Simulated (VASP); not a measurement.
# In2SeS (an interface model) (l.s) in VASP: single point with LDA

Aim: the single point of In2SeS (an interface model) (l.s) with LDA.

Everything below comes from runs of VASP 6.6.1. Logs are shortened: lines on timing, memory, paths and dates and some standing lists are left out, and cuts for length are marked.

## 1. The cell of the first run

The cell holds layers of an interface, 8 atoms: a = 3.878 Å, b = 3.878 Å, c = 28.560 Å, α = 90.00°, β = 90.00°, γ = 120.00°.

## 2. Single point, LDA

File INCAR:

```
PREC = Accurate
ENCUT = 400
EDIFF = 1E-6
ISMEAR = 0
SIGMA = 0.04
LREAL = False
LASPH = True
NELM = 120
ALGO = Normal
ISIF = 2
LWAVE = False
LCHARG = False
LDIPOL = True
IDIPOL = 3
DIPOL = 0.5 0.5 0.501
GGA = CA
NBANDS = 48
GGA_COMPAT = False
NELMDL = -8
```

File KPOINTS:

```
Automatic mesh
0
Gamma
  12 12 1
```

File POSCAR:

```
In2SeS
1.0
    3.8780952916      0.0000000000      0.0000000000
   -1.9390476458      3.3585290408      0.0000000000
    0.0000000000      0.0000000000     28.5600000000
Se In S
2 4 2
Direct
    0.6666666667      0.3333333333      0.2679544505
    0.6666666667      0.3333333333      0.4559918860
    0.3333333333      0.6666666667      0.3140660281
    0.3333333333      0.6666666667      0.4098203696
    0.3333333333      0.6666666667      0.5927821893
    0.3333333333      0.6666666667      0.6890043125
    0.0000000000      0.0000000000      0.5527503577
    0.0000000000      0.0000000000      0.7288348882
```

Potentials or basis: VASP PAW LDA potentials, release 64 (Se, In_d, S).

On the command line:

```sh
$ cat potpaw_LDA.64/Se/POTCAR potpaw_LDA.64/In_d/POTCAR potpaw_LDA.64/S/POTCAR > POTCAR
$ mpirun -np 1 vasp_std > vasp.out
```

OUTCAR:

```text
PREC = Accurate
   ENCUT = 400
   EDIFF = 1E-6
   ISMEAR = 0
   LREAL = False
   LASPH = True
   NELM = 120
   ISIF = 2
   GGA = CA
   NELMDL = -8

 ion  position               nearest neighbor table
   1  0.667  0.333  0.268-   3 2.60   3 2.60   3 2.60
   2  0.667  0.333  0.456-   4 2.60   4 2.60   4 2.60
   3  0.333  0.667  0.314-   1 2.60   1 2.60   1 2.60   4 2.73
   4  0.333  0.667  0.410-   2 2.60   2 2.60   2 2.60   3 2.73
   5  0.333  0.667  0.593-   7 2.51   7 2.51   7 2.51   6 2.75
   6  0.333  0.667  0.689-   8 2.51   8 2.51   8 2.51   5 2.75
   7  0.000  0.000  0.553-   5 2.51   5 2.51   5 2.51
   8  0.000  0.000  0.729-   6 2.51   6 2.51   6 2.51

  LATTYP: Found a hexagonal cell.
 ALAT       =     3.8780952916
 C/A-ratio  =     7.3644399770

  Lattice vectors:

 A1 = (   3.8780952916,   0.0000000000,   0.0000000000)
 A2 = (  -1.9390476458,   3.3585290408,   0.0000000000)
 A3 = (   0.0000000000,   0.0000000000,  28.5600000000)

Analysis of symmetry for initial positions (statically):
=====================================================================
 Subroutine PRICEL returns:
 Original cell was already a primitive cell.

 Routine SETGRP: Setting up the symmetry group for a
 hexagonal supercell.

 Subroutine GETGRP returns: Found  6 space group operations
 (whereof  6 operations were pure point group operations)
 out of a pool of 24 trial point group operations.

The static configuration has the point symmetry C_3v.

Analysis of symmetry for dynamics (positions and initial velocities):
=====================================================================
 Subroutine PRICEL returns:
 Original cell was already a primitive cell.

 Routine SETGRP: Setting up the symmetry group for a
 hexagonal supercell.

 Subroutine GETGRP returns: Found  6 space group operations
 (whereof  6 operations were pure point group operations)
 out of a pool of 24 trial point group operations.

The dynamic configuration has the point symmetry C_3v.

 Subroutine INISYM returns: Found  6 space group operations
 (whereof  6 operations are pure point group operations),
 and found     1 'primitive' translations

----------------------------------------------------------------------------------------

                                     Primitive cell

  volume of cell :     371.9853

  direct lattice vectors                    reciprocal lattice vectors
     3.878095292  0.000000000  0.000000000     0.257858543  0.148874699  0.000000000
[... 105 lines left out ...]
   EMIN   =  10.00;   EMAX   =-10.00  energy-range for DOS
   EFERMI =   0.00;   METHOD = LEGACY
   ISMEAR =     0;   SIGMA  =   0.04  broadening in eV -4-tet -1-fermi 0-gaus
   EFERMI_NEDOS =   21; number of points for ismear=-14 and -15
   IALGO  =     38    algorithm
   IMIX   =      4    mixing-type and parameters
     AMIX     =   0.40;   BMIX     =  1.00
     AMIX_MAG =   1.60;   BMIX_MAG =  1.00
  volume/ion in A,a.u.               =      46.50       313.79
  Fermi-wavevector in a.u.,A,eV,Ry     =   0.964208  1.822089 12.649299  0.929697
  Thomas-Fermi vector in A             =   2.093820
   LORBIT       =      0    0 simple, 1 ext, 2 COOP (PROOUT), +10 PAW based schemes
   GGA     = CA    functional components
   LHFCALC =     F    Hartree Fock is set to
   AEXX    =    0.0000 exact exchange contribution
   IVDW    =     0    specifies the selected vdW correction
   LEPSILON=     F    determine dielectric tensor
   LRPA    =     F    only Hartree local field effects (RPA)
 non-spin polarized calculation
 Gauss-broadening in eV      SIGMA  =   0.04
  energy-cutoff  :      400.00
  volume of cell :      371.99
 maximum number of plane-waves:      6801
 NGX is ok and might be reduce to    28
   NGX = 13   NGY = 13   NGZ = 93

 dipolmoment           0.000000      0.000000     -0.001689 electrons x Angstroem

 number of electron      76.0000003 magnetization

 dipolmoment           0.000000      0.000000      0.004243 electrons x Angstroem

 Free energy of the ion-electron system (eV)
  ---------------------------------------------------
  ext. energy  EPLUGINS =         0.00000000
  ---------------------------------------------------
  free energy    TOTEN  =       -34.38672490 eV

  energy without entropy =      -34.38672490  energy(sigma->0) =      -34.38672490

 E-fermi :   0.0240     XC(G=0):  -5.7781

 val. band max:       -0.1487689513   @ k =   0.0833   0.0833   0.0000
 cond. band min:       0.9604789397   @ k =   0.0000   0.0000   0.0000
 fundamental gap:      1.1092478911
 Fermi energy:         0.0240260619

 k-point     1 :       0.0000    0.0000    0.0000
  band No.  band energies     occupation
      1     -14.6749      2.00000
      2     -14.4421      2.00000
      3     -14.4421      2.00000
      4     -14.4279      2.00000
      5     -14.3517      2.00000
      6     -14.3517      2.00000
[... 958 lines left out ...]
     47       5.8240      0.00000
     48       6.3305      0.00000

------------------------ aborting loop because EDIFF is reached ----------------------------------------

 vacuum level on the upper side and lower side of the slab       (xc-potential included)        -0.127        -0.174

  FORCE on cell =-STRESS in cart. coord.  units (eV):
  Direction    XX          YY          ZZ          XY          YZ          ZX
  --------------------------------------------------------------------------------------
  -------------------------------------------------------------------------------------
  Total        0.4223781      0.4223781      0.1246785     -0.0000000      0.0000000      0.0000000
  in kB        1.8192242      1.8192242      0.5370026     -0.0000000      0.0000000      0.0000000
  external PRESSURE =       1.3918170 kB  Pullay stress =       0.0000000 kB

 VOLUME and BASIS-vectors are now :
 -----------------------------------------------------------------------------
  energy-cutoff  :      400.00
  volume of cell :      371.99
      direct lattice vectors                 reciprocal lattice vectors
     3.878095292  0.000000000  0.000000000     0.257858543  0.148874699  0.000000000
    -1.939047646  3.358529041  0.000000000     0.000000000  0.297749398  0.000000000
     0.000000000  0.000000000 28.560000000     0.000000000  0.000000000  0.035014006

 POSITION                                       TOTAL-FORCE (eV/Angst)
 -----------------------------------------------------------------------------------
      1.93905      1.11951      7.65278         0.000000     -0.000000     -0.033916
      1.93905      1.11951     13.02313        -0.000000     -0.000000      0.031456
     -0.00000      2.23902      8.96973         0.000000     -0.000000      0.016043
     -0.00000      2.23902     11.70447         0.000000     -0.000000     -0.016727
     -0.00000      2.23902     16.92986        -0.000000     -0.000000     -0.001719
     -0.00000      2.23902     19.67796         0.000000      0.000000      0.001161
      0.00000      0.00000     15.78655         0.000000     -0.000000     -0.009597
      0.00000      0.00000     20.81552         0.000000     -0.000000      0.013297
 -----------------------------------------------------------------------------------
    total drift:                                0.000001     -0.000001      0.000179

  FREE ENERGIE OF THE ION-ELECTRON SYSTEM (eV)
  ---------------------------------------------------
  free  energy   TOTEN  =       -34.3867248954 eV

  energy  without entropy=      -34.3867248954  energy(sigma->0) =      -34.38672490

 vacuum level on the upper side and lower side of the slab         5.725         5.681
```

Wall time 6.5 min (1 thread of AMD EPYC 9R45 (Zen 5), shared host); peak memory 0.38 GiB.

Results:

```yaml
Free_energy: -34.3867 eV
Largest_force: 0.034 eV/Å
Band_gap_on_the_k_mesh: 1.11 eV, indirect (least direct gap 1.19 eV)
```

Forces on the atoms (eV/Å):
```
Se   0.000  0.000 -0.034
Se   0.000  0.000  0.031
In   0.000  0.000  0.016
In   0.000  0.000 -0.017
In   0.000  0.000 -0.002
In   0.000  0.000  0.001
S    0.000  0.000 -0.010
S    0.000  0.000  0.013
```

Caveat: spin-orbit coupling is left out, which moves the levels of the heavy elements.
